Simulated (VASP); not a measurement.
# Li8LaNb7O23 (a cell with a defect) in VASP: a series of runs

Runs on Li8LaNb7O23 (a cell with a defect). Level: PBE. Tasks: electric field gradients.

Everything below comes from runs of VASP 6.6.1. Logs are shortened: lines on timing, memory, paths and dates and some standing lists are left out, and cuts for length are marked.

## Step 1: The cell of the first run

The cell holds a defect, 39 atoms: a = 5.550 Å, b = 11.101 Å, c = 11.101 Å, α = 55.75°, β = 55.75°, γ = 55.75°.

## Step 2: Electric field gradients, PBE, collinear spin

INCAR reads:

```
PREC = Accurate
ENCUT = 520
EDIFF = 1E-8
ISMEAR = -1
SIGMA = 0.01
LREAL = Auto
LASPH = T
NELM = 150
ALGO = Normal
ISIF = 2
LWAVE = F
LCHARG = F
ISPIN = 2
MAGMOM = 0 0 0 0 0 0 0 0 0.01 0.02 0 0.01 0.06 0.15 0 0 0 0 0 0.01 0 0 0 -0.01 0 0 0 0.04 0 0.01 0 0 -0.01 0 0 0 0 0 0.04
LORBIT = 11
NUPDOWN = 1.0
LMAXMIX = 6
GGA = PE
LEFG = T
NELECT = 265.0
NBANDS = 161
LUSENCCL = F
```

KPOINTS reads:

```
Automatic mesh
0
Gamma
  2 2 2
  0.5 0.5 0.5
```

POSCAR reads:

```
Li8LaNb7O23
1.0
    2.5949501352      1.4981951591      4.6722232478
   -5.1899002704      2.9963903182      9.3444464955
    0.0000000000     -5.9927806363      9.3444464955
Li Nb O La
8 7 23 1
Direct
    0.7193009585      0.3611613339      0.3580285637
    0.1908828445      0.1036465773      0.1340473366
    0.7081195070      0.3621724038      0.8563486634
    0.2241603437      0.1111017003      0.6032489990
    0.7233961657      0.8536705636      0.3610379004
    0.2154233254      0.6057773080      0.1173086306
    0.7616706266      0.8218026906      0.8567470979
    0.2111809707      0.6061041669      0.6077529996
    0.9927916979      0.4949348855      0.5062686285
    0.5063905607      0.2458862366      0.2483468714
    0.9981268323      0.4977111912      1.0063313869
    0.9948225876      1.0058752048      0.5008993727
    0.5044412439      0.7488596462      0.2550212186
    1.0015598764      0.9879618897      1.0071556498
    0.5012613150      0.7494104685      0.7495535207
    0.2818159033      0.3188833974      0.4445792345
    0.6397123987      0.4443212756      0.1421177424
    0.8828626306      0.1362566295      0.3214764337
    0.4177798953      0.0617641532      0.3797955842
    0.7937003531      0.1982769225      0.0649656181
    0.1403978078      0.3909749314      0.1983557455
    0.2782213224      0.3127575241      0.9667537126
    0.6247208926      0.4550157660      0.6311262171
    0.9740771019      0.1370987127      0.8123559612
    0.8422647639      0.1909132410      0.5405829459
    0.0805943048      0.4207908219      0.6875601845
    0.2795164628      0.8229608292      0.4417853160
    0.6140280643      0.9584772031      0.1299637253
    0.8845660673      0.6511080073      0.3160530636
    0.3859910447      0.5736333216      0.3857506632
    0.7867921290      0.6923147506      0.0709198383
    0.1483172387      0.8927059668      0.1876241638
    0.2998563234      0.8134037367      0.9479729348
    0.6372210793      0.9487827689      0.6489676373
    0.8951525525      0.6354623243      0.8217506685
    0.3926488359      0.5711237866      0.8869529669
    0.7624177244      0.7118415791      0.5646378462
    0.1303869686      0.8914338398      0.7031908345
    0.4795701625      0.2268450281      0.7644849511
```

Potentials or basis: VASP PAW PBE potentials, release 64 (Li_sv, Nb_sv, O, La).

Run with:

```
$ cat potpaw_PBE.64/Li_sv/POTCAR potpaw_PBE.64/Nb_sv/POTCAR potpaw_PBE.64/O/POTCAR potpaw_PBE.64/La/POTCAR > POTCAR
$ mpirun -np 1 vasp_std > vasp.out
```

OUTCAR:

```text
PREC = Accurate
   ENCUT = 520
   EDIFF = 1E-8
   ISMEAR = -1
   LREAL = Auto
   LASPH = T
   NELM = 150
   ISIF = 2
   ISPIN = 2
   LORBIT = 11
   NUPDOWN = 1.0
   GGA = PE
   NELECT = 265.0

 ion  position               nearest neighbor table
   1  0.719  0.361  0.358-  25 1.98  21 2.06  30 2.08  17 2.24  16 2.28
   2  0.191  0.104  0.134-  18 1.88  28 1.95  22 2.11  32 2.19  20 2.22
   3  0.708  0.362  0.856-  26 2.00  36 2.05  20 2.10  22 2.22  24 2.25
   4  0.224  0.111  0.603-  24 2.02  16 2.04  34 2.10  25 2.15  38 2.28
   5  0.723  0.854  0.361-  37 1.95  19 2.00  32 2.13  29 2.15  27 2.26
   6  0.215  0.606  0.117-  29 2.04  17 2.06  33 2.10  21 2.22  31 2.26
   7  0.762  0.822  0.857-  35 1.96  31 2.01  38 2.02  34 2.20  33 2.20  11 2.80
   8  0.211  0.606  0.608-  23 2.00  35 2.09  26 2.11  27 2.14  30 2.25
   9  0.993  0.495  0.506-  23 1.85  16 1.90  26 1.94  29 1.99  30 2.20  37 2.28
  10  0.506  0.246  0.248-  19 1.87  20 1.89  21 1.90  18 2.11  17 2.17  16 2.18
  11  0.998  0.498  0.006-  22 1.87  17 1.88  35 1.92  31 2.12  21 2.14  36 2.18   7 2.80
  12  0.995  0.006  0.501-  18 1.89  34 1.90  25 1.94  27 1.94  38 2.20  19 2.20
  13  0.504  0.749  0.255-  30 1.87  31 1.94  32 1.95  29 2.07  27 2.09  28 2.17
  14  0.002  0.988  0.007-  24 1.87  33 1.88  28 1.89  32 2.07  20 2.24
  15  0.501  0.749  0.750-  37 1.85  36 1.88  38 1.90  33 2.17  35 2.18  34 2.21
  16  0.282  0.319  0.445-   9 1.90   4 2.04  10 2.18   1 2.28
  17  0.640  0.444  0.142-  11 1.88   6 2.06  10 2.17   1 2.24
  18  0.883  0.136  0.321-   2 1.88  12 1.89  10 2.11
  19  0.418  0.062  0.380-  10 1.87   5 2.00  12 2.20
  20  0.794  0.198  0.065-  10 1.89   3 2.10   2 2.22  14 2.24
  21  0.140  0.391  0.198-  10 1.90   1 2.06  11 2.14   6 2.22
  22  0.278  0.313  0.967-  11 1.87   2 2.11   3 2.22  39 2.36
  23  0.625  0.455  0.631-   9 1.85   8 2.00  39 2.45
  24  0.974  0.137  0.812-  14 1.87   4 2.02   3 2.25  39 2.60
  25  0.842  0.191  0.541-  12 1.94   1 1.98   4 2.15  39 2.23
  26  0.081  0.421  0.688-   9 1.94   3 2.00   8 2.11  39 2.23
  27  0.280  0.823  0.442-  12 1.94  13 2.09   8 2.14   5 2.26
  28  0.614  0.958  0.130-  14 1.89   2 1.95  13 2.17
  29  0.885  0.651  0.316-   9 1.99   6 2.04  13 2.07   5 2.15
  30  0.386  0.574  0.386-  13 1.87   1 2.08   9 2.20   8 2.25
  31  0.787  0.692  0.071-  13 1.94   7 2.01  11 2.12   6 2.26
  32  0.148  0.893  0.188-  13 1.95  14 2.07   5 2.13   2 2.19
  33  0.300  0.813  0.948-  14 1.88   6 2.10  15 2.17   7 2.20
  34  0.637  0.949  0.649-  12 1.90   4 2.10   7 2.20  15 2.21
  35  0.895  0.635  0.822-  11 1.92   7 1.96   8 2.09  15 2.18
  36  0.393  0.571  0.887-  15 1.88   3 2.05  11 2.18
  37  0.762  0.712  0.565-  15 1.85   5 1.95   9 2.28
  38  0.130  0.891  0.703-  15 1.90   7 2.02  12 2.20   4 2.28
  39  0.480  0.227  0.764-  26 2.23  25 2.23  22 2.36  23 2.45  24 2.60

  LATTYP: Found a base centered monoclinic cell.
 ALAT       =    15.1977748150
 B/A-ratio  =     0.6829815988
 C/A-ratio  =     0.3652177897
 COS(beta)  =    -0.0918250334

  Lattice vectors:

 A1 = (   7.7848504056,  -1.4981951591,  -4.6722232477)
 A2 = (   2.5949501352,   7.4909757954,  -4.6722232477)
 A3 = (   2.5949501352,   1.4981951591,   4.6722232478)

Analysis of symmetry for initial positions (statically):
=====================================================================
 Subroutine PRICEL returns:
 Original cell was already a primitive cell.

 Routine SETGRP: Setting up the symmetry group for a
 base centered monoclinic supercell.

 Subroutine GETGRP returns: Found  1 space group operations
 (whereof  1 operations were pure point group operations)
 out of a pool of  4 trial point group operations.

The static configuration has the point symmetry C_1 .

Analysis of symmetry for dynamics (positions and initial velocities):
=====================================================================
 Subroutine PRICEL returns:
 Original cell was already a primitive cell.

 Routine SETGRP: Setting up the symmetry group for a
 base centered monoclinic supercell.

 Subroutine GETGRP returns: Found  1 space group operations
[... 215 lines left out ...]

  energy without entropy =     -300.05750032  energy(sigma->0) =     -300.05750032

 E-fermi :   4.0148     XC(G=0): -10.6399

 val. band max:        6.7254632670   @ k =   0.2500  -0.2500   0.2500
 cond. band min:       7.1502437803   @ k =  -0.2500   0.2500   0.2500
 fundamental gap:      0.4247805133
 Fermi energy:         6.9505551795

 spin component 1

 k-point     1 :       0.2500    0.2500    0.2500
  band No.  band energies     occupation
      1     -50.7714      1.00000
      2     -50.7382      1.00000
      3     -50.7337      1.00000
      4     -50.6988      1.00000
      5     -50.6236      1.00000
      6     -50.4772      1.00000
[... 577 lines left out ...]
    143       8.0285      0.00000
    144       8.1269      0.00000
 Fermi energy:         4.0148276893

 spin component 2

 k-point     1 :       0.2500    0.2500    0.2500
  band No.  band energies     occupation
      1     -50.7647      1.00000
      2     -50.7287      1.00000
      3     -50.7078      1.00000
      4     -50.6868      1.00000
      5     -50.5518      1.00000
      6     -50.4601      1.00000
[... 577 lines left out ...]
    143       8.0807      0.00000
    144       8.2356      0.00000
 [bands above 144 left out]

------------------------ aborting loop because EDIFF is reached ----------------------------------------

  FORCE on cell =-STRESS in cart. coord.  units (eV):
  Direction    XX          YY          ZZ          XY          YZ          ZX
  --------------------------------------------------------------------------------------
  -------------------------------------------------------------------------------------
  Total       15.7128454     15.8316350     13.6352809      1.7182008     -0.3764168     -0.8732527
  in kB       57.7474999     58.1840726     50.1120809      6.3146934     -1.3833987     -3.2093589
  external PRESSURE =      55.3478845 kB  Pullay stress =       0.0000000 kB

 VOLUME and BASIS-vectors are now :
 -----------------------------------------------------------------------------
  energy-cutoff  :      520.00
  volume of cell :      435.95
      direct lattice vectors                 reciprocal lattice vectors
     2.594950135  1.498195159  4.672223248     0.192681930  0.111244964  0.071343623
    -5.189900270  2.996390318  9.344446495    -0.096340965  0.055622482  0.035671811
     0.000000000 -5.992780636  9.344446495    -0.000000000 -0.111244964  0.035671811

 POSITION                                       TOTAL-FORCE (eV/Angst)
 -----------------------------------------------------------------------------------
     -0.00784      0.01425     10.08117         0.000924      0.001552     -0.010061
     -0.04258     -0.20677      3.11297         0.006678      0.029132     -0.009650
     -0.04210     -2.98580     14.69490         0.003415     -0.007401     -0.012474
      0.00508     -2.94640      7.72254         0.001247     -0.004070     -0.005702
     -2.55329      1.47810     14.73065        -0.000668      0.015806     -0.005550
     -2.58491      1.43489      7.76334        -0.008522      0.005405     -0.008632
[... 31 lines left out ...]
     -4.28811     -1.34764     15.51008         0.019977      0.008535     -0.011505
      0.06716     -3.18318     11.50409        -0.002925     -0.048985     -0.009039
 -----------------------------------------------------------------------------------
    total drift:                                0.003667      0.002474      0.000570

  FREE ENERGIE OF THE ION-ELECTRON SYSTEM (eV)
  ---------------------------------------------------
  free  energy   TOTEN  =      -300.0575003240 eV

  energy  without entropy=     -300.0575003240  energy(sigma->0) =     -300.05750032

 Electric field gradients (V/A^2)
---------------------------------------------------------------------
 ion       V_xx      V_yy      V_zz      V_xy      V_xz      V_yz
---------------------------------------------------------------------
   1      -0.382     0.104     0.278     0.246    -0.360     0.015
   2      -0.318     0.247     0.072     0.081    -0.133    -0.617
   3      -0.054    -0.463     0.517     0.054     0.120    -0.253
   4      -0.082    -0.042     0.124     0.367    -0.180     0.270
   5      -0.390     0.070     0.320    -0.024     0.309    -0.112
   6      -0.077    -0.208     0.285    -0.159    -0.020    -0.025
[... 31 lines left out ...]
  38      -9.002     1.010     7.992    -7.622    13.198    -1.531
  39     -34.015     1.135    32.879  -112.000    -0.540   101.540
---------------------------------------------------------------------

 Electric field gradients after diagonalization (V/A^2)
 (convention: |V_zz| > |V_xx| > |V_yy|)
----------------------------------------------------------------------
 ion       V_xx      V_yy      V_zz     asymmetry (V_yy - V_xx)/ V_zz
----------------------------------------------------------------------
   1       0.461     0.155    -0.616       0.496
   2      -0.480    -0.322     0.802       0.196
   3      -0.538    -0.057     0.595       0.809
   4       0.356     0.219    -0.574       0.239
   5       0.468     0.038    -0.506       0.850
   6       0.287     0.029    -0.316       0.817
[... 31 lines left out ...]
  38      16.878     1.254   -18.132       0.862
  39     153.768     2.116  -155.884       0.973
----------------------------------------------------------------------

           NMR quadrupolar parameters

 Cq : quadrupolar parameter    Cq=e*Q*V_zz/h
 eta: asymmetry parameters     (V_yy - V_xx)/ V_zz
 Q  : nuclear electric quadrupole moment in mb (millibarn)
----------------------------------------------------------------------
 ion       Cq(MHz)       eta       Q (mb)
----------------------------------------------------------------------
   1      -0.001       0.496       1.000
   2       0.002       0.196       1.000
   3       0.001       0.809       1.000
   4      -0.001       0.239       1.000
   5      -0.001       0.850       1.000
   6      -0.001       0.817       1.000
[... 31 lines left out ...]
  38      -0.044       0.862       1.000
  39      -0.377       0.973       1.000
----------------------------------------------------------------------

 total charge

# of ion       s       p       d       f       tot
--------------------------------------------------
    1        2.015   0.049   0.000   0.000   2.064
    2        2.023   0.060   0.000   0.000   2.083
    3        2.015   0.050   0.000   0.000   2.066
    4        2.017   0.051   0.000   0.000   2.068
    5        2.018   0.053   0.000   0.000   2.071
    6        2.014   0.047   0.000   0.000   2.061
[... 31 lines left out ...]
   38        1.568   3.497   0.000   0.000   5.065
   39        2.026   5.681   0.707   0.289   8.703
--------------------------------------------------
tot         69.787 129.497  15.694   0.289 215.267

 magnetization (x)

# of ion       s       p       d       f       tot
--------------------------------------------------
    1        0.000   0.000   0.000   0.000   0.000
    2        0.001   0.002   0.000   0.000   0.003
    3       -0.000  -0.000   0.000   0.000  -0.000
    4       -0.000   0.000   0.000   0.000   0.000
    5        0.000   0.000   0.000   0.000   0.000
    6       -0.000  -0.000   0.000   0.000  -0.000
[... 31 lines left out ...]
   38        0.000   0.001   0.000   0.000   0.001
   39        0.006   0.008   0.042   0.017   0.073
--------------------------------------------------
tot          0.032   0.056   0.471   0.017   0.576
```

It took 8 min on 1 × NVIDIA H100 80GB with 1 thread of Intel Xeon Platinum 8481C at 2.70GHz (Sapphire Rapids), shared host; peak memory 1.8 GiB.

Results:

| Quantity | Value |
| --- | --- |
| Free energy | -300.0575 eV |
| Largest force | 0.075 eV/Å |
| Net moment | 1.00 μB per cell |
| Site moments | Li +0.00, -0.00 (each value once); Nb +0.02, +0.04, +0.01, +0.10, +0.27 (each value once); O +0.00, -0.00, +0.01, -0.01, +0.03 (each value once); La +0.07 μB |
| Largest electric field gradient by atom | Li -0.6, +0.8, +0.6, -0.5, -0.3, +1.3, +0.3 (each value once); Nb +90.6, +48.8, -55.0, -123.6, -13.8, +97.5, -45.4; O +23.5, -21.6, +24.5, -21.1, -20.6, -27.1, -16.9, +15.9, +30.5, +17.1, +18.8, -23.4, -23.6, +26.3, -14.5, -21.0, -25.4, -23.8, -21.2, +25.4, +18.1, +24.4, -18.1; La -155.9 V/Å² |
| Valence electrons inside the program's atomic spheres | Li 2.06, 2.08, 2.07 (each value once); Nb 10.49, 10.47, 10.48, 10.43, 10.59 (each value once); O 5.07, 5.10, 5.05, 5.08, 5.06, 5.04, 5.09 (each value once); La 8.70 |

Forces on the atoms (eV/Å):
```
Li   0.001  0.002 -0.010
Li   0.007  0.029 -0.010
Li   0.003 -0.007 -0.012
Li   0.001 -0.004 -0.006
Li  -0.001  0.016 -0.006
Li  -0.009  0.005 -0.009
Li  -0.020 -0.003  0.006
Li  -0.005  0.005  0.003
Nb  -0.020 -0.008 -0.001
Nb   0.034  0.034  0.000
Nb  -0.041 -0.057  0.022
Nb   0.008  0.035  0.022
Nb  -0.033 -0.043 -0.027
Nb   0.020  0.065  0.032
Nb   0.034 -0.019  0.054
O   -0.048 -0.027  0.041
O    0.008  0.013 -0.017
O   -0.013 -0.071 -0.013
O   -0.027 -0.019 -0.009
O   -0.023 -0.016  0.008
O    0.023  0.042 -0.035
O    0.018  0.007  0.028
O    0.011  0.029 -0.038
O   -0.023  0.002 -0.013
O   -0.020 -0.002  0.057
O    0.066  0.031  0.015
O   -0.006 -0.001  0.020
O    0.005 -0.028 -0.029
O    0.011 -0.012  0.007
O    0.006  0.008 -0.044
O   -0.020  0.005  0.060
O    0.060 -0.002  0.021
O    0.009 -0.009 -0.007
O    0.012  0.007 -0.030
O   -0.015 -0.001 -0.021
O   -0.038  0.001 -0.017
O    0.007  0.033 -0.021
O    0.020  0.009 -0.012
La  -0.003 -0.049 -0.009
```

Electric field gradients, principal values (V/Å²):
```tsv
atom	least	middle	greatest (by size)
1 Li	0.155	0.461	-0.616
2 Li	-0.322	-0.480	0.802
3 Li	-0.057	-0.538	0.595
4 Li	0.219	0.356	-0.574
5 Li	0.038	0.468	-0.506
6 Li	0.029	0.287	-0.316
7 Li	-0.303	-0.971	1.274
8 Li	-0.051	-0.265	0.316
9 Nb	-8.022	-82.557	90.579
10 Nb	-1.195	-47.587	48.782
11 Nb	11.224	43.734	-54.958
12 Nb	39.929	83.718	-123.647
13 Nb	0.129	13.710	-13.838
14 Nb	-13.170	-84.297	97.467
15 Nb	6.241	39.200	-45.442
16 O	-6.517	-16.953	23.471
17 O	5.858	15.692	-21.550
18 O	-7.687	-16.814	24.501
19 O	0.988	20.063	-21.051
20 O	2.094	18.553	-20.647
21 O	5.570	21.540	-27.110
22 O	3.164	13.773	-16.937
23 O	-0.380	-15.559	15.939
24 O	-5.553	-24.919	30.471
25 O	-0.467	-16.680	17.147
26 O	-2.811	-15.947	18.758
27 O	3.198	20.171	-23.369
28 O	3.182	20.384	-23.566
29 O	-3.581	-22.701	26.282
30 O	2.981	11.527	-14.508
31 O	1.382	19.660	-21.043
32 O	3.822	21.561	-25.383
33 O	7.507	16.299	-23.806
34 O	1.183	19.995	-21.177
35 O	-6.589	-18.848	25.436
36 O	-3.375	-14.733	18.109
37 O	-0.994	-23.418	24.412
38 O	1.254	16.878	-18.132
39 La	2.116	153.768	-155.884
```

Caveat: the k points lie up to 0.57 Å⁻¹ apart; the cell carries a net charge on a neutralising background, which shifts energy and pressure; the cell is charged against a uniform background, so pressure and absolute levels hang on convention; the cutoff is under 1.25 times the usual one of these potentials, so pressure, stress and relaxed cells hold a basis-set (Pulay) error; without QUAD_EFG the Cq values of the log hold for a quadrupole moment of 1 mb, not for the nuclei; spin-orbit coupling is left out, which moves the levels of the heavy elements; the total moment is fixed, so each spin has its own Fermi level and the state may be an excited one.

(Continued in part 2 of 2.)
